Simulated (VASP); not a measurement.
# Sc in VASP: single point with PBE+D3(BJ)

Aim: the single point of Sc with PBE+D3(BJ).

Everything below comes from runs of VASP 6.6.1. Logs are shortened: lines on timing, memory, paths and dates and some standing lists are left out, and cuts for length are marked.

## 1. The cell of the first run

The cell holds a slab with vacuum, 3 atoms: a = 3.207 Å, b = 3.207 Å, c = 21.982 Å, α = 90.00°, β = 90.00°, γ = 120.00°.

## 2. Single point, PBE+D3(BJ)

INCAR

```
PREC = Accurate
ENCUT = 400
EDIFF = 1E-6
ISMEAR = 1
SIGMA = 0.1
LREAL = False
LASPH = True
NELM = 120
ALGO = Normal
ISIF = 2
LWAVE = False
LCHARG = False
LDIPOL = True
IDIPOL = 3
DIPOL = 0.5 0.5 0.433
GGA = PE
IVDW = 12
NBANDS = 24
GGA_COMPAT = False
NELMDL = -8
```

KPOINTS

```
Automatic mesh
0
Gamma
  12 12 1
```

POSCAR

```
Sc
1.0
    3.2065023065      0.0000000000      0.0000000000
   -1.6032511533      2.7769124547      0.0000000000
    0.0000000000      0.0000000000     21.9819938121
Sc
3
Direct
    0.3333333333      0.6666666667      0.3184424516
    0.6666666667      0.3333333333      0.4324831171
    0.3333333333      0.6666666667      0.5483532055
```

Potentials or basis: VASP PAW PBE potentials, release 64 (Sc_sv).

Launch:

```
cat potpaw_PBE.64/Sc_sv/POTCAR > POTCAR
mpirun -np 1 vasp_std > vasp.out
```

OUTCAR:

```text
PREC = Accurate
   ENCUT = 400
   EDIFF = 1E-6
   ISMEAR = 1
   LREAL = False
   LASPH = True
   NELM = 120
   ISIF = 2
   GGA = PE
   IVDW = 12
   NELMDL = -8
 IVDW          = 12

 ion  position               nearest neighbor table
   1  0.333  0.667  0.318-   2 3.12   2 3.12   2 3.12
   2  0.667  0.333  0.432-   1 3.12   1 3.12   1 3.12   3 3.15   3 3.15   3 3.15
   3  0.333  0.667  0.548-   2 3.15   2 3.15   2 3.15

  LATTYP: Found a hexagonal cell.
 ALAT       =     3.2065023065
 C/A-ratio  =     6.8554430064

  Lattice vectors:

 A1 = (   3.2065023065,   0.0000000000,   0.0000000000)
 A2 = (  -1.6032511533,   2.7769124547,   0.0000000000)
 A3 = (   0.0000000000,   0.0000000000,  21.9819938121)

Analysis of symmetry for initial positions (statically):
=====================================================================
 Subroutine PRICEL returns:
 Original cell was already a primitive cell.

 Routine SETGRP: Setting up the symmetry group for a
 hexagonal supercell.

 Subroutine GETGRP returns: Found  6 space group operations
 (whereof  6 operations were pure point group operations)
 out of a pool of 24 trial point group operations.

The static configuration has the point symmetry C_3v.

Analysis of symmetry for dynamics (positions and initial velocities):
=====================================================================
 Subroutine PRICEL returns:
 Original cell was already a primitive cell.

 Routine SETGRP: Setting up the symmetry group for a
 hexagonal supercell.

 Subroutine GETGRP returns: Found  6 space group operations
 (whereof  6 operations were pure point group operations)
 out of a pool of 24 trial point group operations.

The dynamic configuration has the point symmetry C_3v.

 Subroutine INISYM returns: Found  6 space group operations
 (whereof  6 operations are pure point group operations),
 and found     1 'primitive' translations

----------------------------------------------------------------------------------------

                                     Primitive cell

  volume of cell :     195.7315

  direct lattice vectors                    reciprocal lattice vectors
     3.206502307  0.000000000  0.000000000     0.311866297  0.180056090  0.000000000
    -1.603251153  2.776912455  0.000000000     0.000000000  0.360112181  0.000000000
     0.000000000  0.000000000 21.981993812     0.000000000  0.000000000  0.045491779

  length of vectors
     3.206502307  3.206502307 21.981993812     0.360112181  0.360112181  0.045491779

  position of ions in fractional coordinates (direct lattice)
     0.333333333  0.666666667  0.318442452
     0.666666667  0.333333333  0.432483117
     0.333333333  0.666666667  0.548353205

  ion indices of the primitive-cell ions
   primitive index   ion index
                 1           1
                 2           2
                 3           3

----------------------------------------------------------------------------------------

 KPOINTS: Automatic mesh

Automatic generation of k-mesh.
 Grid dimensions read from file:
 generate k-points for:   12   12    1

 Generating k-lattice:

  Cartesian coordinates                     Fractional coordinates (reciprocal lattice)
     0.025988858  0.015004674  0.000000000     0.083333333 -0.000000000  0.000000000
     0.000000000  0.030009348  0.000000000     0.000000000  0.083333333  0.000000000
     0.000000000  0.000000000  0.045491779     0.000000000  0.000000000  1.000000000

  Length of vectors
     0.030009348  0.030009348  0.045491779

  Shift w.r.t. Gamma in fractional coordinates (k-lattice)
     0.000000000  0.000000000  0.000000000

 Subroutine IBZKPT returns following result:
 ===========================================

 Found     19 irreducible k-points:

 Following reciprocal coordinates:
            Coordinates               Weight
  0.000000  0.000000  0.000000      1.000000
  0.083333  0.000000  0.000000      6.000000
  0.166667  0.000000  0.000000      6.000000
  0.250000  0.000000  0.000000      6.000000
  0.333333  0.000000  0.000000      6.000000
  0.416667 -0.000000  0.000000      6.000000
[... 11 lines left out ...]
  0.333333  0.250000  0.000000     12.000000
  0.333333  0.333333  0.000000      2.000000
   k-points           NKPTS =     19   k-points in BZ     NKDIM =     19   number of bands    NBANDS=     24
   number of dos      NEDOS =    301   number of ions     NIONS =      3
   total plane-waves  NPLWV =  82944
   dimension x,y,z NGX =    24 NGY =   24 NGZ =  144
   dimension x,y,z NGXF=    48 NGYF=   48 NGZF=  288
   ions per type =               3
   NGX,Y,Z   is equivalent  to a cutoff of  12.44, 12.44, 10.89 a.u.
   NGXF,Y,Z  is equivalent  to a cutoff of  24.89, 24.89, 21.78 a.u.
 SYSTEM =  unknown system
   PREC   = accura    normal or accurate (medium, high low for compatibility)
   ISTART =      0    job   : 0-new  1-cont  2-samecut
   ICHARG =      2    charge: 1-file 2-atom 10-const
   ISPIN  =      1    spin polarized calculation?
   LNONCOLLINEAR =      F non collinear calculations
   LSORBIT =      F    spin-orbit coupling
   LASPH  =      T    aspherical Exc in radial PAW
   ENCUT  =  400.0 eV  29.40 Ry    5.42 a.u.   5.23  5.23 35.85*2*pi/ulx,y,z
   NELM   =    120;   NELMIN=  2; NELMDL= -8     # of ELM steps
   EDIFF  = 0.1E-05   stopping-criterion for ELM
   LREAL  =      F    real-space projection
   EDIFFG = 0.1E-04   stopping-criterion for IOM
   NSW    =      0    number of steps for IOM
   IBRION =     -1    ionic relax: 0-MD 1-quasi-New 2-CG
   NFREE  =      0    steps in history (QN), initial steepest desc. (CG)
   ISIF   =      2    stress and relaxation
   ISYM   =      2    0-nonsym 1-usesym 2-fastsym
   POTIM  = 0.5000    time-step for ionic-motion
   TEBEG  =    0.0;   TEEND  =   0.0 temperature during run
   PSTRESS=    0.0 pullay stress
   NELECT =      33.0000    total number of electrons
   NUPDOWN=      -1.0000    fix difference up-down
   EMIN   =  10.00;   EMAX   =-10.00  energy-range for DOS
   EFERMI =   0.00;   METHOD = LEGACY
   ISMEAR =     1;   SIGMA  =   0.10  broadening in eV -4-tet -1-fermi 0-gaus
   EFERMI_NEDOS =   21; number of points for ismear=-14 and -15
   IALGO  =     38    algorithm
   IMIX   =      4    mixing-type and parameters
     AMIX     =   0.40;   BMIX     =  1.00
     AMIX_MAG =   1.60;   BMIX_MAG =  1.00
  volume/ion in A,a.u.               =      65.24       440.29
  Fermi-wavevector in a.u.,A,eV,Ry     =   0.904397  1.709063 11.128671  0.817934
  Thomas-Fermi vector in A             =   2.027839
   LORBIT       =      0    0 simple, 1 ext, 2 COOP (PROOUT), +10 PAW based schemes
   GGA     = PE    functional components
   LHFCALC =     F    Hartree Fock is set to
   AEXX    =    0.0000 exact exchange contribution
   IVDW    =    12    specifies the selected vdW correction
   LEPSILON=     F    determine dielectric tensor
   LRPA    =     F    only Hartree local field effects (RPA)
 non-spin polarized calculation
 Methfessel and Paxton  Order N= 1 SIGMA  =   0.10
  energy-cutoff  :      400.00
  volume of cell :      195.73
 maximum number of plane-waves:      3589
 NGX is ok and might be reduce to    24

 dipolmoment           0.000000      0.000000     -0.002838 electrons x Angstroem

 number of electron      32.9999990 magnetization

 dipolmoment           0.000000      0.000000      0.001678 electrons x Angstroem

 Free energy of the ion-electron system (eV)
  ---------------------------------------------------
  ext. energy  EPLUGINS =         0.00000000
  ---------------------------------------------------
  free energy    TOTEN  =       -17.22494217 eV

  energy without entropy =      -17.22600660  energy(sigma->0) =      -17.22529698

 E-fermi :  -0.6474     XC(G=0):  -4.4382

 val. band max:       -0.6568374802   @ k =   0.1667   0.0833   0.0000
 cond. band min:      -0.6396675172   @ k =   0.1667   0.1667   0.0000
 fundamental gap:      0.0171699629
 Fermi energy:        -0.6474329912

 k-point     1 :       0.0000    0.0000    0.0000
  band No.  band energies     occupation
      1     -50.2242      2.00000
      2     -50.1853      2.00000
      3     -49.6132      2.00000
      4     -28.9641      2.00000
      5     -28.8981      2.00000
      6     -28.6578      2.00000
[... 16 lines left out ...]
     23       0.9376     -0.00000
     24       1.3231     -0.00000

 k-point     2 :       0.0833    0.0000    0.0000
  band No.  band energies     occupation
      1     -50.2209      2.00000
      2     -50.1820      2.00000
      3     -49.6100      2.00000
      4     -28.9577      2.00000
      5     -28.8953      2.00000
      6     -28.6833      2.00000
[... 16 lines left out ...]
     23       1.0461     -0.00000
     24       1.2709     -0.00000

 k-point     3 :       0.1667    0.0000    0.0000
  band No.  band energies     occupation
      1     -50.2118      2.00000
      2     -50.1728      2.00000
      3     -49.6013      2.00000
      4     -28.9407      2.00000
      5     -28.8879      2.00000
      6     -28.7518      2.00000
[... 16 lines left out ...]
     23       1.2075     -0.00000
     24       1.3809      0.00000
[... 379 lines left out ...]
 k-point    18 :       0.3333    0.2500    0.0000
  band No.  band energies     occupation
      1     -50.1694      2.00000
      2     -50.1301      2.00000
      3     -49.5608      2.00000
      4     -28.9600      2.00000
      5     -28.9247      2.00000
      6     -28.8750      2.00000
[... 16 lines left out ...]
     23       1.6643      0.00000
     24       2.4017      0.00000

 k-point    19 :       0.3333    0.3333    0.0000
  band No.  band energies     occupation
      1     -50.1677      2.00000
      2     -50.1284      2.00000
      3     -49.5592      2.00000
      4     -28.9207      2.00000
      5     -28.9098      2.00000
      6     -28.8814      2.00000
[... 16 lines left out ...]
     23       1.7681      0.00000
     24       2.4142      0.00000

------------------------ aborting loop because EDIFF is reached ----------------------------------------

 vacuum level on the upper side and lower side of the slab       (xc-potential included)        -0.138        -0.184

 Edisp (eV)   -0.87019

 E8    (eV) :    -0.4398

  FORCE on cell =-STRESS in cart. coord.  units (eV):
  Direction    XX          YY          ZZ          XY          YZ          ZX
  --------------------------------------------------------------------------------------
  -------------------------------------------------------------------------------------
  Total       0.44784     0.44784     0.06437    -0.00000     0.00000     0.00000
  in kB       3.66583     3.66583     0.52689    -0.00000     0.00000     0.00000
  external pressure =        2.62 kB  Pullay stress =        0.00 kB

 VOLUME and BASIS-vectors are now :
 -----------------------------------------------------------------------------
  energy-cutoff  :      400.00
  volume of cell :      195.73
      direct lattice vectors                 reciprocal lattice vectors
     3.206502307  0.000000000  0.000000000     0.311866297  0.180056090  0.000000000
    -1.603251153  2.776912455  0.000000000     0.000000000  0.360112181  0.000000000
     0.000000000  0.000000000 21.981993812     0.000000000  0.000000000  0.045491779

 POSITION                                       TOTAL-FORCE (eV/Angst)
 -----------------------------------------------------------------------------------
     -0.00000      1.85127      7.00000        -0.000000     -0.000000     -0.071284
      1.60325      0.92564      9.50684         0.000000      0.000000      0.088623
     -0.00000      1.85127     12.05390        -0.000000      0.000000     -0.017339
 -----------------------------------------------------------------------------------
    total drift:                                0.000000     -0.000000      0.000813

  FREE ENERGIE OF THE ION-ELECTRON SYSTEM (eV)
  ---------------------------------------------------
  free  energy   TOTEN  =       -18.0951327011 eV

  energy  without entropy=      -18.0961971264  energy(sigma->0) =      -18.09548751

 vacuum level on the upper side and lower side of the slab         2.736         2.688
```

Run time: 2.4 min. Hardware: 1 thread of Intel Xeon (Emerald Rapids), shared host; peak memory 0.27 GiB.

Results:

```
Free energy                : -18.0951 eV
Largest force              : 0.089 eV/Å
Band gap on the k mesh     : zero (an odd number of electrons rules out a gap without spin polarisation)
Dispersion energy per atom : -0.290 eV
```

Forces in eV/Å, atoms in the order of the input:
```
Sc   0.000  0.000 -0.071
Sc   0.000  0.000  0.089
Sc   0.000  0.000 -0.017
```

Levels at points of the mesh, in eV from the Fermi level:
```csv
k point,band 13,band 14,band 15,band 16,band 17,band 18,band 19,band 20,band 21,band 22
"(0.00, 0.00, 0.00)",-4.79,-3.76,-2.33,0.01,0.08,0.82,1.49,1.49,1.58,1.58
"(0.50, 0.00, 0.00)",-1.48,-1.40,-1.20,-0.44,-0.20,0.53,0.69,1.37,1.68,1.73
```
